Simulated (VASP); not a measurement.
# SnH2 (Fm-3m) in VASP: relaxation of cell and atoms with PBE

Aim: the relaxation of cell and atoms of SnH2 with PBE.

Program: VASP 6.6.1. These are calculated values, not measurements. Logs are shortened: lines on timing, memory, paths and dates and some standing lists are left out, and cuts for length are marked.

**1. The cell of the first run**

It takes space group Fm-3m (No. 225, cubic). The conventional cell has a = 4.359 Å, b = 4.359 Å, c = 4.359 Å, α = 90.00°, β = 90.00°, γ = 90.00°. Sn (site symmetry m-3m) has 8 H at 1.89 Å within 2.5 Å. H (site symmetry -43m) has 4 Sn at 1.89 Å and 6 H at 2.18 Å within 2.5 Å.

**2. Relaxation of cell and atoms, PBE**

Contents of INCAR:

```
SYSTEM = SnH2
ALGO     = Normal         ! electronic algorithm
EDIFF    = 1E-7           ! SCF threshold, eV
EDIFFG   = -0.05          ! ionic threshold
ENCUT    = 1230           ! plane-wave cutoff, eV
GGA      = PE             ! functional
GGA_COMPAT= .False.      
IBRION   = 2              ! ionic algorithm
ISIF     = 3              ! what is computed and relaxed
ISMEAR   = 0              ! smearing method
LASPH    = .True.         ! aspherical terms in the spheres
LCHARG   = .False.        ! write CHGCAR
LREAL    = .False.        ! projectors in reciprocal space
LWAVE    = .False.        ! write WAVECAR
NELM     = 120            ! most SCF steps
NELMIN   = 4            
NSW      = 80             ! ionic steps
PREC     = Accurate       ! precision mode
SIGMA    = 0.1            ! smearing width, eV
```

Contents of KPOINTS:

```
k-points
0
Gamma
  8 8 8
  0 0 0
```

Contents of POSCAR:

```
SnH2
1.0
    0.0000000000      2.1794425878      2.1794425878
    2.1794425878      0.0000000000      2.1794425878
    2.1794425878      2.1794425878      0.0000000000
Sn H
1 2
Direct
    0.0000000000      0.0000000000      0.0000000000
    0.7500000000      0.7500000000      0.7500000000
    0.2500000000      0.2500000000      0.2500000000
```

Potentials or basis: VASP PAW PBE potentials, release 64 (Sn_d, H_h).

Run with:

```
$ cat potpaw_PBE.64/Sn_d/POTCAR potpaw_PBE.64/H_h/POTCAR > POTCAR
$ mpirun -np 1 vasp_std > vasp.out
```

OUTCAR:

```text
SYSTEM = SnH2
   EDIFF = 1E-7
   EDIFFG = -0.05
   ENCUT = 1230
   GGA = PE
   IBRION = 2
   ISIF = 3
   ISMEAR = 0
   LASPH = .True.
   LREAL = .False.
   NELM = 120
   NELMIN = 4
   NSW = 80
   PREC = Accurate

 ion  position               nearest neighbor table
   1  0.000  0.000  0.000-   2 1.89   2 1.89   2 1.89   3 1.89   3 1.89   3 1.89   3 1.89   2 1.89

   2  0.750  0.750  0.750-   1 1.89   1 1.89   1 1.89   1 1.89
   3  0.250  0.250  0.250-   1 1.89   1 1.89   1 1.89   1 1.89

  LATTYP: Found a face centered cubic cell.
 ALAT       =     4.3588851756

  Lattice vectors:

 A1 = (   0.0000000000,   2.1794425878,   2.1794425878)
 A2 = (   2.1794425878,   0.0000000000,   2.1794425878)
 A3 = (   2.1794425878,   2.1794425878,   0.0000000000)

Analysis of symmetry for initial positions (statically):
=====================================================================
 Subroutine PRICEL returns:
 Original cell was already a primitive cell.

 Routine SETGRP: Setting up the symmetry group for a
 face centered cubic supercell.

 Subroutine GETGRP returns: Found 48 space group operations
 (whereof 48 operations were pure point group operations)
 out of a pool of 48 trial point group operations.

The static configuration has the point symmetry O_h .

Analysis of symmetry for dynamics (positions and initial velocities):
=====================================================================
 Subroutine PRICEL returns:
 Original cell was already a primitive cell.

 Routine SETGRP: Setting up the symmetry group for a
 face centered cubic supercell.

 Subroutine GETGRP returns: Found 48 space group operations
 (whereof 48 operations were pure point group operations)
 out of a pool of 48 trial point group operations.

The dynamic configuration has the point symmetry O_h .

 Subroutine INISYM returns: Found 48 space group operations
 (whereof 48 operations are pure point group operations),
 and found     1 'primitive' translations

----------------------------------------------------------------------------------------

                                     Primitive cell

  volume of cell :      20.7046

  direct lattice vectors                    reciprocal lattice vectors
     0.000000000  2.179442588  2.179442588    -0.229416459  0.229416459  0.229416459
     2.179442588  0.000000000  2.179442588     0.229416459 -0.229416459  0.229416459
     2.179442588  2.179442588  0.000000000     0.229416459  0.229416459 -0.229416459

  length of vectors
     3.082197266  3.082197266  3.082197266     0.397360962  0.397360962  0.397360962

  position of ions in fractional coordinates (direct lattice)
     0.000000000  0.000000000  0.000000000
     0.750000000  0.750000000  0.750000000
     0.250000000  0.250000000  0.250000000

  ion indices of the primitive-cell ions
   primitive index   ion index
                 1           1
                 2           2
                 3           3

----------------------------------------------------------------------------------------

 KPOINTS: k-points

Automatic generation of k-mesh.
 Grid dimensions read from file:
 generate k-points for:    8    8    8

 Generating k-lattice:

  Cartesian coordinates                     Fractional coordinates (reciprocal lattice)
    -0.028677057  0.028677057  0.028677057     0.125000000  0.000000000  0.000000000
     0.028677057 -0.028677057  0.028677057     0.000000000  0.125000000  0.000000000
     0.028677057  0.028677057 -0.028677057     0.000000000  0.000000000  0.125000000

  Length of vectors
     0.049670120  0.049670120  0.049670120

  Shift w.r.t. Gamma in fractional coordinates (k-lattice)
     0.000000000  0.000000000  0.000000000

 Subroutine IBZKPT returns following result:
 ===========================================

 Found     29 irreducible k-points:

 Following reciprocal coordinates:
            Coordinates               Weight
  0.000000  0.000000  0.000000      1.000000
  0.125000  0.000000  0.000000      8.000000
  0.250000  0.000000  0.000000      8.000000
  0.375000  0.000000  0.000000      8.000000
  0.500000  0.000000  0.000000      4.000000
  0.125000  0.125000  0.000000      6.000000
[... 16 lines left out ...]
  0.500000  0.250000  0.125000     48.000000
 -0.375000  0.250000  0.125000     24.000000
 [... further k-points ...]
   k-points           NKPTS =     29   k-points in BZ     NKDIM =     29   number of bands    NBANDS=     12
   number of dos      NEDOS =    301   number of ions     NIONS =      3
   total plane-waves  NPLWV =  46656
   dimension x,y,z NGX =    36 NGY =   36 NGZ =   36
   dimension x,y,z NGXF=    72 NGYF=   72 NGZF=   72
   ions per type =               1   2
   NGX,Y,Z   is equivalent  to a cutoff of  19.42, 19.42, 19.42 a.u.
   NGXF,Y,Z  is equivalent  to a cutoff of  38.83, 38.83, 38.83 a.u.
 SYSTEM =  SnH2
   PREC   = accura    normal or accurate (medium, high low for compatibility)
   ISTART =      0    job   : 0-new  1-cont  2-samecut
   ICHARG =      2    charge: 1-file 2-atom 10-const
   ISPIN  =      1    spin polarized calculation?
   LNONCOLLINEAR =      F non collinear calculations
   LSORBIT =      F    spin-orbit coupling
   LASPH  =      T    aspherical Exc in radial PAW
   ENCUT  = 1230.0 eV  90.40 Ry    9.51 a.u.   8.81  8.81  8.81*2*pi/ulx,y,z
   NELM   =    120;   NELMIN=  4; NELMDL= -5     # of ELM steps
   EDIFF  = 0.1E-06   stopping-criterion for ELM
   LREAL  =      F    real-space projection
   EDIFFG = -.5E-01   stopping-criterion for IOM
   NSW    =     80    number of steps for IOM
   IBRION =      2    ionic relax: 0-MD 1-quasi-New 2-CG
   NFREE  =      1    steps in history (QN), initial steepest desc. (CG)
   ISIF   =      3    stress and relaxation
   ISYM   =      2    0-nonsym 1-usesym 2-fastsym
   POTIM  = 0.5000    time-step for ionic-motion
   TEBEG  =    0.0;   TEEND  =   0.0 temperature during run
   PSTRESS=    0.0 pullay stress
   NELECT =      16.0000    total number of electrons
   NUPDOWN=      -1.0000    fix difference up-down
   EMIN   =  10.00;   EMAX   =-10.00  energy-range for DOS
   EFERMI =   0.00;   METHOD = LEGACY
   ISMEAR =     0;   SIGMA  =   0.10  broadening in eV -4-tet -1-fermi 0-gaus
   EFERMI_NEDOS =   21; number of points for ismear=-14 and -15
   IALGO  =     38    algorithm
   IMIX   =      4    mixing-type and parameters
     AMIX     =   0.40;   BMIX     =  1.00
     AMIX_MAG =   1.60;   BMIX_MAG =  1.00
  volume/ion in A,a.u.               =       6.90        46.57
  Fermi-wavevector in a.u.,A,eV,Ry     =   1.502309  2.838953 30.707446  2.256934
  Thomas-Fermi vector in A             =   2.613567
   LORBIT       =      0    0 simple, 1 ext, 2 COOP (PROOUT), +10 PAW based schemes
   GGA     = PE    functional components
   LHFCALC =     F    Hartree Fock is set to
   AEXX    =    0.0000 exact exchange contribution
   IVDW    =     0    specifies the selected vdW correction
   LEPSILON=     F    determine dielectric tensor
   LRPA    =     F    only Hartree local field effects (RPA)
 conjugate gradient relaxation of ions
 non-spin polarized calculation
 Gauss-broadening in eV      SIGMA  =   0.10
  energy-cutoff  :     1230.00
  volume of cell :       20.70
 maximum number of plane-waves:      2085
   NGX = 17   NGY = 17   NGZ = 17

--------------------------------------- Ionic step        1  -------------------------------------------

 number of electron      16.0000001 magnetization

 Free energy of the ion-electron system (eV)
  ---------------------------------------------------
  ext. energy  EPLUGINS =         0.00000000
  ---------------------------------------------------
  free energy    TOTEN  =        -5.66913416 eV

  energy without entropy =       -5.66643937  energy(sigma->0) =       -5.66778677

 E-fermi :  14.4526     XC(G=0): -12.6766

 val. band max:       14.3088703368   @ k =  -0.3750   0.1250   0.0000
 cond. band min:      14.5086297546   @ k =   0.5000   0.3750   0.0000
 fundamental gap:      0.1997594178
 Fermi energy:        14.4525663279

 k-point     1 :       0.0000    0.0000    0.0000
  band No.  band energies     occupation
      1      -8.4847      2.00000
      2      -8.4847      2.00000
      3      -8.4847      2.00000
      4      -8.2009      2.00000
      5      -8.2009      2.00000
      6      -3.6200      2.00000
      7      11.6263      2.00000
      8      22.6600      0.00000
      9      22.6600      0.00000
     10      22.6600      0.00000
     11      24.6222      0.00000
     12      24.6222      0.00000

 k-point     2 :       0.1250    0.0000    0.0000
  band No.  band energies     occupation
      1      -8.5148      2.00000
      2      -8.4536      2.00000
      3      -8.4536      2.00000
      4      -8.2022      2.00000
      5      -8.2022      2.00000
      6      -3.2298      2.00000
      7      11.3287      2.00000
      8      19.2036      0.00000
      9      21.5849      0.00000
     10      21.5849      0.00000
     11      23.4245      0.00000
     12      26.1953      0.00000
[... 389 lines left out ...]
 POSITION                                       TOTAL-FORCE (eV/Angst)
 -----------------------------------------------------------------------------------
      5.30408      5.30408      5.30408        -0.000000      0.000000      0.000000
      3.97806      3.97806      3.97806         0.000000      0.000000     -0.000000
      1.32602      1.32602      1.32602        -0.000000     -0.000000     -0.000000
 -----------------------------------------------------------------------------------
    total drift:                                0.000000      0.000000      0.000000

  FREE ENERGIE OF THE ION-ELECTRON SYSTEM (eV)
  ---------------------------------------------------
  free  energy   TOTEN  =        -9.0469154519 eV

  energy  without entropy=       -9.0446179831  energy(sigma->0) =       -9.04576672

--------------------------------------- Ionic step        3  -------------------------------------------

 number of electron      16.0000000 magnetization

 Free energy of the ion-electron system (eV)
  ---------------------------------------------------
  ext. energy  EPLUGINS =         0.00000000
  ---------------------------------------------------
  free energy    TOTEN  =        -9.04972291 eV

  energy without entropy =       -9.04739801  energy(sigma->0) =       -9.04856046

 E-fermi :   6.0818     XC(G=0):  -9.7094

 val. band max:        5.7625688484   @ k =  -0.3750   0.3750   0.1250
 cond. band min:       6.1540664532   @ k =  -0.2500   0.3750   0.1250
 fundamental gap:      0.3914976048
 Fermi energy:         6.0818130037

 k-point     1 :       0.0000    0.0000    0.0000
  band No.  band energies     occupation
      1     -15.8572      2.00000
      2     -15.8572      2.00000
      3     -15.8572      2.00000
      4     -15.8309      2.00000
      5     -15.8309      2.00000
      6      -5.5589      2.00000
      7       5.0000      2.00000
      8      10.4949      0.00000
      9      10.4949      0.00000
     10      11.0563      0.00000
     11      13.9674      0.00000
     12      13.9674      0.00000

 k-point     2 :       0.1250    0.0000    0.0000
  band No.  band energies     occupation
      1     -15.8585      2.00000
      2     -15.8530      2.00000
      3     -15.8530      2.00000
      4     -15.8303      2.00000
      5     -15.8303      2.00000
      6      -5.3154      2.00000
      7       4.6640      2.00000
      8       8.2347      0.00000
      9      10.1327      0.00000
     10      10.1327      0.00000
     11      11.5684      0.00000
     12      14.5128      0.00000
[... 352 lines left out ...]
 POSITION                                       TOTAL-FORCE (eV/Angst)
 -----------------------------------------------------------------------------------
      0.00000      0.00000      0.00000        -0.000000     -0.000000      0.000000
      3.99474      3.99474      3.99474        -0.000000     -0.000000     -0.000000
      1.33158      1.33158      1.33158         0.000000      0.000000      0.000000
 -----------------------------------------------------------------------------------
    total drift:                               -0.000000      0.000000      0.000000

  FREE ENERGIE OF THE ION-ELECTRON SYSTEM (eV)
  ---------------------------------------------------
  free  energy   TOTEN  =        -9.0497229095 eV

  energy  without entropy=       -9.0473980088  energy(sigma->0) =       -9.04856046

 reached required accuracy - stopping structural energy minimisation
```

It took 71 s on 1 thread of Intel Xeon Platinum 8259CL at 2.50GHz (Skylake/Cascade Lake), shared host; peak memory 0.22 GiB.

Results:

```
Free energy                           : -9.0497 eV
Relaxed volume                        : 12.59 Å³/atom
Relaxed cell                          : a = 3.766 Å, b = 3.766 Å, c = 3.766 Å, α = 60.00°, β = 60.00°, γ = 60.00°
Space group after relaxing (to 0.1 Å) : Fm-3m (No. 225)
Energy gained by relaxing             : 1126.9 meV/atom
Ionic steps                           : 3
Pressure after relaxing               : 0.6 GPa
Band gap on the k mesh                : zero (bands 8 and 9 overlap by 5.41 eV)
```

The path:
```csv
step,energy change (eV),largest force (eV/Å),pressure (GPa),volume (Å³)
1,0.0000,0.0000,104.35,20.70
2,-3.3778,0.0000,1.33,37.31
3,-3.3806,0.0000,0.58,37.78
```

Final structure:
```xyz
3
Lattice="0.0000 2.6632 2.6632 2.6632 0.0000 2.6632 2.6632 2.6632 0.0000" Properties=species:S:1:pos:R:3 pbc="T T T"
Sn    0.0000    0.0000    0.0000
H     3.9947    3.9947    3.9947
H     1.3316    1.3316    1.3316
```

Caveat: the volume moved by over 15 % at a fixed basis, so the end points are rough; spin-orbit coupling is left out, which moves the levels of the heavy elements.

The gap in the log of VASP goes by the Fermi energy; the results here count the filled bands.